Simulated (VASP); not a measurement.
A run of VASP 6.6.1 is set up as follows.

Contents of POSCAR:

```
CaSe
1.0
    5.0055965840      0.0000000000      0.0000000000
   -2.5027982920      4.3349738028      0.0000000000
    0.0000000000      0.0000000000      5.8757325198
Ca Se
2 2
Direct
    0.3205943186      0.6635811728     -0.0652839452
    0.6726104363      0.3276954059      0.4311230968
    0.3303576458      0.6605534728      0.4417881500
    0.6730908444      0.3438735890      0.9378604253
```

INCAR.step1

```
SYSTEM = CaSe
ALGO = Normal ; EDIFF = 1E-4
ENCUT = 520 ; GGA = PE
ISMEAR = -1 ; LASPH = .TRUE.
LCHARG = .FALSE. ; LREAL = .FALSE.
LWAVE = .TRUE. ; NBANDS = 24
NELM = 80 ; PREC = Accurate
SIGMA = 0.02
```

File INCAR.step2:

```
SYSTEM = CaSe
ALGO = Normal ; EDIFF = 1E-7
ENCUT = 520 ; ISIF = 2
ISMEAR = -1 ; ISTART = 1
LASPH = .TRUE. ; LCHARG = .TRUE.
LELF = .TRUE. ; LMIXTAU = .TRUE.
LREAL = .FALSE. ; LVHAR = .TRUE.
LWAVE = .FALSE. ; METAGGA = R2SCAN
NBANDS = 24 ; NELM = 80
PREC = Accurate ; SIGMA = 0.02
```

Contents of KPOINTS:

```
k-points
0
G
  6 6 2
  0 0 0
```

Potentials or basis: VASP PAW PBE potentials, release 64 (Ca_sv, Se).

The run is started by

```bash
$ cat potpaw_PBE.64/Ca_sv/POTCAR potpaw_PBE.64/Se/POTCAR > POTCAR
$ cp INCAR.step1 INCAR
$ mpirun -np 1 vasp_std > vasp.out
$ cp INCAR.step2 INCAR
$ mpirun -np 1 vasp_std > vasp.out
```

(1) Estimate the largest force.

(2) Estimate the band gap on the k mesh.

(3) Estimate the pressure.

Results:

(1) 0.381 eV/Å.

(2) 2.90 eV, indirect (least direct gap 3.04 eV).

(3) 0.4 GPa.

Caveat: the k points lie up to 0.53 Å⁻¹ apart; the PAW data sets were made with another functional, which shifts forces and pressure a little.

Cost: the r2SCAN single point behind this (4 atoms in its input) needed 7.7 min (wall time) on one MPI rank of Intel Xeon Platinum 8259CL (Skylake/Cascade Lake). The host was shared with other jobs.
